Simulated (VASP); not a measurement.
Runs of VASP 6.6.1 on BaO. The structure is that of space group Fm-3m (No. 225), or close to it. The cells are those of the table. 

| level | potentials or basis | cell | k mesh | cutoff (eV) | smearing | gap on the mesh (eV) | pressure (GPa) |
| --- | --- | --- | --- | --- | --- | --- | --- |
| PBE | VASP PAW PBE potentials, release 64 (Ba_sv, O) | a = 3.889 Å, angles 60.0°, 2 atoms | 8 × 8 × 8 | 600 | fermi-dirac 0.05 eV | 1.90 | 4.8 |
| r2SCAN | VASP PAW PBE potentials, release 64 (Ba_sv, O) | a = 3.889 Å, angles 60.0°, 2 atoms | 8 × 8 × 8 | 660 | fermi-dirac 0.05 eV | 2.23 | 3.7 |
| LDA | VASP PAW LDA potentials, release 64 (Ba_sv, O) | a = 3.965 Å, angles 60.0°, 2 atoms | 8 × 8 × 8 | 600 | fermi-dirac 0.05 eV | 1.95 | -5.1 |
| LDA | VASP PAW LDA potentials, release 64 (Ba_sv, O) | a = 3.837 Å, angles 60.0°, 2 atoms | 8 × 8 × 8 | 600 | fermi-dirac 0.05 eV | 1.58 | 2.6 |
| LDA | VASP PAW LDA potentials, release 64 (Ba_sv, O) | a = 3.889 Å, angles 60.0°, 2 atoms | 8 × 8 × 8 | 600 | fermi-dirac 0.05 eV | (a) | -1.0 |
| r2SCAN | VASP PAW PBE potentials, release 64 (Ba_sv, O) | a = 3.863 Å, angles 60.0°, 2 atoms | 8 × 8 × 8 | 660 | fermi-dirac 0.05 eV | 2.16 | 5.7 |
| PBE | VASP PAW PBE potentials, release 64 (Ba_sv, O) | a = 3.889 Å, angles 60.0°, 2 atoms | 6 × 6 × 6 | 600 | gaussian 0.01 eV | 1.90 | 4.8 |
| PBE | VASP PAW PBE potentials, release 64 (Ba_sv, O) | a = 3.810 Å, angles 60.0°, 2 atoms | 8 × 8 × 8 | 600 | fermi-dirac 0.05 eV | (c) | 11.2 |
| PBE | VASP PAW PBE potentials, release 64 (Ba_sv, O) | a = 3.837 Å, angles 60.0°, 2 atoms | 8 × 8 × 8 | 600 | fermi-dirac 0.05 eV | 1.74 | 8.8 |
| LDA | VASP PAW LDA potentials, release 64 (Ba_sv, O) | a = 3.810 Å, angles 60.0°, 2 atoms | 8 × 8 × 8 | 600 | fermi-dirac 0.05 eV | 1.48 | 4.8 |
| LDA | VASP PAW LDA potentials, release 64 (Ba_sv, O) | a = 3.940 Å, angles 60.0°, 2 atoms | 8 × 8 × 8 | 600 | fermi-dirac 0.05 eV | 1.89 | (b) |

Alike in all rows: task single point; no spin polarisation.

Q: Estimate the missing entries.

A: (a) 1.75; (b) -3.9; (c) 1.65.

Caveats: spin-orbit coupling is left out, which moves the levels of the heavy elements; the cell stands under pressure (at least some runs); the PAW data sets were made with another functional, which shifts forces and pressure a little (at least some runs); the cell stands under tension (at least some runs).

A k mesh can miss the band edges, and the runs leave out spin-orbit coupling on Ba.

Wall times with 2 atoms in the input: LDA single point (5 runs), 7.8 to 12 s each; PBE single point (4 runs), 12 to 19 s each; r2SCAN single point (2 runs), 33 to 54 s each. They ran on one MPI rank of various AMD EPYC and Intel Xeon processors. Launch command: `mpirun -np 1 vasp_std > vasp.out`. Each time covers all that its run computed. The hosts were shared with other jobs.
